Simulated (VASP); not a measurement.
# BaTiO3 in VASP: further runs

BaTiO3 is run at these levels: r2SCAN; tasks: single point.

Program: VASP 6.6.1. These are calculated values, not measurements. Logs are shortened: lines on timing, memory, paths and dates and some standing lists are left out, and cuts for length are marked.

**1. The cell of the first run**

Symmetry: P4mm, No. 99, tetragonal system. The conventional cell has a = 3.956 Å, b = 3.956 Å, c = 4.046 Å, α = 90.00°, β = 90.00°, γ = 90.00°. Ba (site symmetry 4mm) has 12 O at 2.80 to 2.84 Å and 8 Ti at 3.44 to 3.46 Å within 3.7 Å. Within 2.6 Å of Ti (site symmetry 4mm) lie 6 O at 1.98 to 2.07 Å. Within 2.6 Å of O (site symmetry 2mm) lie 2 Ti at 1.98 Å. O (site symmetry 4mm) has 2 Ti at 1.98 to 2.07 Å within 2.6 Å.

**2. Single point, r2SCAN (atoms moved along the polar distortion)**

POSCAR reads:

```
BaTiO3
1.0
    3.9555757424      0.0000000000      0.0000000000
    0.0000000000      3.9555757424      0.0000000000
    0.0000000000      0.0000000000      4.0455878065
Ba Ti O
1 1 3
Direct
    0.5000000000      0.5000000000      0.5746671907
    0.0000000000      0.0000000000      0.0784622022
    0.0000000000      0.5000000000      0.0698489347
    0.5000000000      0.0000000000      0.0698489347
    0.0000000000      0.0000000000      0.5671697277
```

INCAR.step1 reads:

```
SYSTEM = BaTiO3
PREC = Accurate
ENCUT = 660
ISMEAR = 0
SIGMA = 0.01
LREAL = .False.
LASPH = .True.
NELM = 120
NBANDS = 28
GGA = PE
ALGO = Normal
EDIFF = 1E-5
LWAVE = .True.
LCHARG = .False.
GGA_COMPAT = .False.
```

INCAR.step2 reads:

```
SYSTEM = BaTiO3
PREC = Accurate
ENCUT = 660
EDIFF = 1E-6
ISMEAR = 0
SIGMA = 0.01
LREAL = .False.
LASPH = .True.
NELM = 120
ALGO = Normal
ISIF = 2
LWAVE = .False.
LCHARG = .True.
METAGGA = R2SCAN
LMIXTAU = .True.
LELF = .True.
LVHAR = .True.
NBANDS = 28
ISTART = 1
GGA_COMPAT = .False.
```

KPOINTS reads:

```
regular mesh
0
Gamma
  8 8 8
  0 0 0
```

Potentials or basis: VASP PAW PBE potentials, release 64 (Ba_sv, Ti_sv, O).

On the command line:

```
> cat potpaw_PBE.64/Ba_sv/POTCAR potpaw_PBE.64/Ti_sv/POTCAR potpaw_PBE.64/O/POTCAR > POTCAR
> cp INCAR.step1 INCAR
> mpirun -np 1 vasp_std > vasp.out
> cp INCAR.step2 INCAR
> mpirun -np 1 vasp_std > vasp.out
```

OUTCAR:

```text
SYSTEM = BaTiO3
   PREC = Accurate
   ENCUT = 660
   EDIFF = 1E-6
   ISMEAR = 0
   LREAL = .False.
   LASPH = .True.
   NELM = 120
   ISIF = 2
   METAGGA = R2SCAN
   ISTART = 1

 ion  position               nearest neighbor table
   1  0.500  0.500  0.575-   5 2.80   5 2.80   5 2.80   5 2.80   4 2.82   3 2.82   3 2.82   4 2.82
                             3 2.84   4 2.84   3 2.84   4 2.84   2 3.44   2 3.44   2 3.44   2 3.44
   2  0.000  0.000  0.078-   5 1.98   4 1.98   3 1.98   3 1.98   4 1.98   5 2.07   1 3.44   1 3.44
                             1 3.44   1 3.44   1 3.46   1 3.46   1 3.46   1 3.46
   3  0.000  0.500  0.070-   2 1.98   2 1.98   1 2.82   1 2.82   1 2.84   1 2.84
   4  0.500  0.000  0.070-   2 1.98   2 1.98   1 2.82   1 2.82   1 2.84   1 2.84
   5  0.000  0.000  0.567-   2 1.98   2 2.07   1 2.80   1 2.80   1 2.80   1 2.80

  LATTYP: Found a simple tetragonal cell.
 ALAT       =     3.9555757424
 C/A-ratio  =     1.0227557428

  Lattice vectors:

 A1 = (   3.9555757424,   0.0000000000,   0.0000000000)
 A2 = (   0.0000000000,   3.9555757424,   0.0000000000)
 A3 = (   0.0000000000,   0.0000000000,   4.0455878065)

Analysis of symmetry for initial positions (statically):
=====================================================================
 Subroutine PRICEL returns:
 Original cell was already a primitive cell.

 Routine SETGRP: Setting up the symmetry group for a
 simple tetragonal supercell.

 Subroutine GETGRP returns: Found  8 space group operations
 (whereof  8 operations were pure point group operations)
 out of a pool of 16 trial point group operations.

The static configuration has the point symmetry C_4v.

Analysis of symmetry for dynamics (positions and initial velocities):
=====================================================================
 Subroutine PRICEL returns:
 Original cell was already a primitive cell.

 Routine SETGRP: Setting up the symmetry group for a
 simple tetragonal supercell.

 Subroutine GETGRP returns: Found  8 space group operations
 (whereof  8 operations were pure point group operations)
 out of a pool of 16 trial point group operations.

The dynamic configuration has the point symmetry C_4v.

 Subroutine INISYM returns: Found  8 space group operations
 (whereof  8 operations are pure point group operations),
 and found     1 'primitive' translations

[... 101 lines left out ...]
   LREAL  =      F    real-space projection
   EDIFFG = 0.1E-04   stopping-criterion for IOM
   NSW    =      0    number of steps for IOM
   IBRION =     -1    ionic relax: 0-MD 1-quasi-New 2-CG
   NFREE  =      0    steps in history (QN), initial steepest desc. (CG)
   ISIF   =      2    stress and relaxation
   ISYM   =      2    0-nonsym 1-usesym 2-fastsym
   POTIM  = 0.5000    time-step for ionic-motion
   TEBEG  =    0.0;   TEEND  =   0.0 temperature during run
   PSTRESS=    0.0 pullay stress
   NELECT =      40.0000    total number of electrons
   NUPDOWN=      -1.0000    fix difference up-down
   EMIN   =  10.00;   EMAX   =-10.00  energy-range for DOS
   EFERMI =   0.00;   METHOD = LEGACY
   ISMEAR =     0;   SIGMA  =   0.01  broadening in eV -4-tet -1-fermi 0-gaus
   EFERMI_NEDOS =   21; number of points for ismear=-14 and -15
   IALGO  =     38    algorithm
   IMIX   =      4    mixing-type and parameters
     AMIX     =   0.40;   BMIX     =  1.00
     AMIX_MAG =   1.60;   BMIX_MAG =  1.00
  volume/ion in A,a.u.               =      12.66        85.43
  Fermi-wavevector in a.u.,A,eV,Ry     =   1.404843  2.654768 26.852241  1.973584
  Thomas-Fermi vector in A             =   2.527364
   LORBIT       =      0    0 simple, 1 ext, 2 COOP (PROOUT), +10 PAW based schemes
   METAGGA = R2SCAN    functional components
   LHFCALC =     F    Hartree Fock is set to
   AEXX    =    0.0000 exact exchange contribution
   IVDW    =     0    specifies the selected vdW correction
   LEPSILON=     F    determine dielectric tensor
   LRPA    =     F    only Hartree local field effects (RPA)
 non-spin polarized calculation
 Gauss-broadening in eV      SIGMA  =   0.01
  energy-cutoff  :      660.00
  volume of cell :       63.30
 maximum number of plane-waves:      2465
 NGX is ok and might be reduce to    36

 number of electron      40.0000002 magnetization

 Free energy of the ion-electron system (eV)
  ---------------------------------------------------
  ext. energy  EPLUGINS =         0.00000000
  ---------------------------------------------------
  free energy    TOTEN  =       -74.22711396 eV

  energy without entropy =      -74.22711396  energy(sigma->0) =      -74.22711396

 E-fermi :   3.8164     XC(G=0): -11.9902

 val. band max:        3.6654456237   @ k =   0.5000   0.5000   0.5000
 cond. band min:       5.8212749576   @ k =   0.0000   0.0000   0.0000
 fundamental gap:      2.1558293339
 Fermi energy:         3.8163705149

 k-point     1 :       0.0000    0.0000    0.0000
  band No.  band energies     occupation
      1     -55.1770      2.00000
      2     -30.3476      2.00000
      3     -30.3476      2.00000
      4     -30.3404      2.00000
      5     -21.8134      2.00000
      6     -14.2746      2.00000
[... 733 lines left out ...]
     27      12.3239      0.00000
     28      13.1574      0.00000

 [... further k-points ...]

------------------------ aborting loop because EDIFF is reached ----------------------------------------

  FORCE on cell =-STRESS in cart. coord.  units (eV):
  Direction    XX          YY          ZZ          XY          YZ          ZX
  --------------------------------------------------------------------------------------
  -------------------------------------------------------------------------------------
  Total        1.8892942      1.8892942      0.1287408      0.0000000     -0.0000000      0.0000000
  in kB       47.8199518     47.8199518      3.2585601      0.0000000     -0.0000000      0.0000000
  external PRESSURE =      32.9661545 kB  Pullay stress =       0.0000000 kB

 VOLUME and BASIS-vectors are now :
 -----------------------------------------------------------------------------
  energy-cutoff  :      660.00
  volume of cell :       63.30
      direct lattice vectors                 reciprocal lattice vectors
     3.955575742  0.000000000  0.000000000     0.252807699  0.000000000  0.000000000
     0.000000000  3.955575742  0.000000000     0.000000000  0.252807699  0.000000000
     0.000000000  0.000000000  4.045587807     0.000000000  0.000000000  0.247182869

 POSITION                                       TOTAL-FORCE (eV/Angst)
 -----------------------------------------------------------------------------------
      1.97779      1.97779      2.32487         0.000000     -0.000000     -0.025531
      0.00000      0.00000      0.31743         0.000000      0.000000      0.166238
      0.00000      1.97779      0.28258         0.000000      0.000000     -0.005851
      1.97779      0.00000      0.28258         0.000000      0.000000     -0.005851
      0.00000      0.00000      2.29453        -0.000000      0.000000     -0.129006
 -----------------------------------------------------------------------------------
    total drift:                                0.000000     -0.000000      0.015437

  FREE ENERGIE OF THE ION-ELECTRON SYSTEM (eV)
  ---------------------------------------------------
  free  energy   TOTEN  =       -74.2271139635 eV

  energy  without entropy=      -74.2271139635  energy(sigma->0) =      -74.22711396
```

OUTCAR.step1:

```text
SYSTEM = BaTiO3
   PREC = Accurate
   ENCUT = 660
   ISMEAR = 0
   LREAL = .False.
   LASPH = .True.
[... 980 lines left out ...]
      0.00000      1.97779      0.28258         0.000000     -0.000000     -0.014327
      1.97779      0.00000      0.28258         0.000000      0.000000     -0.014327
      0.00000      0.00000      2.29453        -0.000000      0.000000     -0.123885
 -----------------------------------------------------------------------------------
    total drift:                                0.000000     -0.000000     -0.000148

  FREE ENERGIE OF THE ION-ELECTRON SYSTEM (eV)
  ---------------------------------------------------
  free  energy   TOTEN  =       -39.9430458066 eV

  energy  without entropy=      -39.9430458066  energy(sigma->0) =      -39.94304581
```

Wall time 18 min (1 thread of Oxide Virtual Turin-like, shared host); peak memory 0.32 GiB.

What came out:

| Item | Value |
| --- | --- |
| Free energy | -74.2271 eV |
| Pressure | 3.3 GPa |
| Largest force | 0.166 eV/Å |
| Band gap on the k mesh | 2.16 eV (least direct gap 2.35 eV) |

Forces in eV/Å, atoms in the order of the input:
```
Ba   0.000  0.000 -0.026
Ti   0.000  0.000  0.166
O    0.000  0.000 -0.006
O    0.000  0.000 -0.006
O    0.000  0.000 -0.129
```

Stress tensor (GPa, compression positive):
```
4.78 0.00 0.00
0.00 4.78 0.00
0.00 0.00 0.33
```

Levels at points of the mesh, in eV from the valence-band top:
| k point | band 18 | band 19 | band 20 | band 21 | band 22 | band 23 |
| --- | --- | --- | --- | --- | --- | --- |
| (0.00, 0.00, 0.00) | -0.22 | -0.19 | -0.19 | 2.16 | 2.16 | 2.17 |
| (0.50, 0.00, 0.00) | -1.89 | -0.83 | -0.79 | 2.32 | 3.96 | 3.96 |
| (0.50, 0.50, 0.00) | -0.80 | -0.80 | -0.08 | 3.97 | 3.97 | 4.44 |
| (0.00, 0.00, 0.50) | -1.72 | -0.76 | -0.76 | 2.31 | 3.78 | 3.78 |
| (0.50, 0.00, 0.50) | -0.99 | -0.98 | -0.16 | 3.79 | 3.97 | 4.32 |
| (0.50, 0.50, 0.50) | -0.06 | -0.06 | 0.00 | 4.57 | 4.57 | 4.68 |

Caveat: the cell differs from its parent crystal (atoms moved along the polar distortion); the cell stands under pressure; the PAW data sets were made with another functional, which shifts forces and pressure a little; spin-orbit coupling is left out, which moves the levels of the heavy elements. A k mesh can miss the band edges.

**3. Single point, r2SCAN (atoms moved along the polar distortion)**

POSCAR reads:

```
BaTiO3
1.0
    3.9555757424      0.0000000000      0.0000000000
    0.0000000000      3.9555757424      0.0000000000
    0.0000000000      0.0000000000      4.0455878065
Ba Ti O
1 1 3
Direct
    0.5000000000      0.5000000000      0.5730665151
    0.0000000000      0.0000000000      0.0745845197
    0.0000000000      0.5000000000      0.0711392127
    0.5000000000      0.0000000000      0.0711392127
    0.0000000000      0.0000000000      0.5700675299
```

INCAR.step1 reads:

```
PREC = Accurate ; ENCUT = 660
ISMEAR = 0 ; SIGMA = 0.01
LREAL = F ; LASPH = T
NELM = 120 ; NBANDS = 28
GGA = PE ; ALGO = Normal
EDIFF = 1E-5 ; LWAVE = T
LCHARG = F ; GGA_COMPAT = F
```

INCAR.step2 reads:

```
PREC = Accurate ; ENCUT = 660
EDIFF = 1E-6 ; ISMEAR = 0
SIGMA = 0.01 ; LREAL = F
LASPH = T ; NELM = 120
ALGO = Normal ; ISIF = 2
LWAVE = F ; LCHARG = F
METAGGA = R2SCAN ; LMIXTAU = T
NBANDS = 28 ; ISTART = 1
GGA_COMPAT = F
```

KPOINTS reads:

```
regular mesh
0
Gamma
  8 8 8
```

Potentials or basis: VASP PAW PBE potentials, release 64 (Ba_sv, Ti_sv, O).

On the command line:

```
> cat potpaw_PBE.64/Ba_sv/POTCAR potpaw_PBE.64/Ti_sv/POTCAR potpaw_PBE.64/O/POTCAR > POTCAR
> cp INCAR.step1 INCAR
> mpirun -np 1 vasp_std > vasp.out
> cp INCAR.step2 INCAR
> mpirun -np 1 vasp_std > vasp.out
```

Wall time 18 min (1 thread of Oxide Virtual Turin-like, shared host); peak memory 0.31 GiB.

It converged, with:

| Item | Value |
| --- | --- |
| Free energy | -74.2242 eV |
| Pressure | 3.2 GPa |
| Largest force | 0.076 eV/Å |
| Band gap on the k mesh | 2.13 eV (least direct gap 2.30 eV) |

Forces on the atoms (eV/Å):
```
Ba   0.000  0.000 -0.013
Ti   0.000  0.000  0.076
O    0.000  0.000 -0.005
O    0.000  0.000 -0.005
O    0.000  0.000 -0.053
```

Stress tensor (GPa, compression positive):
```
4.76 0.00 0.00
0.00 4.76 0.00
0.00 0.00 0.08
```

Levels at points of the mesh, in eV from the valence-band top:
```tsv
k point	band 18	band 19	band 20	band 21	band 22	band 23
(0.00, 0.00, 0.00)	-0.20	-0.17	-0.17	2.13	2.13	2.16
(0.50, 0.00, 0.00)	-1.92	-0.81	-0.77	2.29	3.95	3.96
(0.50, 0.50, 0.00)	-0.78	-0.78	-0.08	3.96	3.96	4.43
(0.00, 0.00, 0.50)	-1.71	-0.77	-0.77	2.30	3.76	3.76
(0.50, 0.00, 0.50)	-0.98	-0.98	-0.15	3.77	3.97	4.31
(0.50, 0.50, 0.50)	-0.04	-0.04	0.00	4.57	4.57	4.68
```

Caveat: the cell differs from its parent crystal (atoms moved along the polar distortion); the cell stands under pressure; the PAW data sets were made with another functional, which shifts forces and pressure a little; spin-orbit coupling is left out, which moves the levels of the heavy elements.

**4. Single point, r2SCAN (atoms moved along the polar distortion)**

POSCAR reads:

```
BaTiO3
1.0
    3.9555757424      0.0000000000      0.0000000000
    0.0000000000      3.9555757424      0.0000000000
    0.0000000000      0.0000000000      4.0455878065
Ba Ti O
1 1 3
Direct
    0.5000000000      0.5000000000      0.5719993980
    0.0000000000      0.0000000000      0.0719993980
    0.0000000000      0.5000000000      0.0719993980
    0.5000000000      0.0000000000      0.0719993980
    0.0000000000      0.0000000000      0.5719993980
```

INCAR.step1 reads:

```
PREC = Accurate
ENCUT = 660
ISMEAR = 0
SIGMA = 0.01
LREAL = F
LASPH = T
NELM = 120
NBANDS = 28
GGA = PE
ALGO = Normal
EDIFF = 1E-5
LWAVE = T
LCHARG = F
GGA_COMPAT = F
```

INCAR.step2 reads:

```
PREC = Accurate
ENCUT = 660
EDIFF = 1E-6
ISMEAR = 0
SIGMA = 0.01
LREAL = F
LASPH = T
NELM = 120
ALGO = Normal
ISIF = 2
LWAVE = F
LCHARG = F
METAGGA = R2SCAN
LMIXTAU = T
NBANDS = 28
ISTART = 1
GGA_COMPAT = F
```

KPOINTS reads:

```
Automatic mesh
0
Gamma
  8 8 8
```

On the command line:

```
> cat potpaw_PBE.64/Ba_sv/POTCAR potpaw_PBE.64/Ti_sv/POTCAR potpaw_PBE.64/O/POTCAR > POTCAR
> cp INCAR.step1 INCAR
> mpirun -np 1 vasp_std > vasp.out
> cp INCAR.step2 INCAR
> mpirun -np 1 vasp_std > vasp.out
```

It took 16 min on 1 thread of Oxide Virtual Turin-like, shared host; peak memory 0.31 GiB.

Results (log left out):

```
Free energy            : -74.2235 eV
Pressure               : 3.2 GPa
Band gap on the k mesh : 2.12 eV (least direct gap 2.29 eV)
```

Stress tensor (GPa, compression positive):
```
4.75 0.00 0.00
0.00 4.75 0.00
0.00 0.00 0.03
```

Levels at points of the mesh, in eV from the valence-band top:
| k point | band 18 | band 19 | band 20 | band 21 | band 22 | band 23 |
| --- | --- | --- | --- | --- | --- | --- |
| (0.00, 0.00, 0.00) | -0.19 | -0.17 | -0.17 | 2.12 | 2.12 | 2.16 |
| (0.50, 0.00, 0.00) | -1.94 | -0.80 | -0.77 | 2.29 | 3.95 | 3.96 |
| (0.50, 0.50, 0.00) | -0.78 | -0.78 | -0.08 | 3.96 | 3.96 | 4.43 |
| (0.00, 0.00, 0.50) | -1.70 | -0.77 | -0.77 | 2.30 | 3.76 | 3.76 |
| (0.50, 0.00, 0.50) | -0.98 | -0.98 | -0.15 | 3.77 | 3.97 | 4.31 |
| (0.50, 0.50, 0.50) | -0.04 | -0.04 | 0.00 | 4.57 | 4.57 | 4.68 |

Caveat: the cell differs from its parent crystal (atoms moved along the polar distortion); the cell stands under pressure; the PAW data sets were made with another functional, which shifts forces and pressure a little; spin-orbit coupling is left out, which moves the levels of the heavy elements. A k mesh can miss the band edges.

**5. The runs side by side**

| cell | gap on the mesh (eV) | pressure (GPa) | largest force (eV/Å) |
| --- | --- | --- | --- |
| as given, atomic positions A | 2.16 | 3.3 | 0.17 |
| as given, atomic positions B | 2.13 | 3.2 | 0.08 |
| as given, atomic positions C | 2.12 | 3.2 | - |

Alike in all rows: task single point; level r2SCAN; potentials or basis VASP PAW PBE potentials, release 64 (Ba_sv, Ti_sv, O); no spin polarisation; k mesh 8 × 8 × 8; cutoff (eV) 660; smearing gaussian 0.01 eV.

Caveats: the cell stands under pressure; the PAW data sets were made with another functional, which shifts forces and pressure a little; spin-orbit coupling is left out, which moves the levels of the heavy elements.

Absolute energies hang on the potentials; compare differences alone.
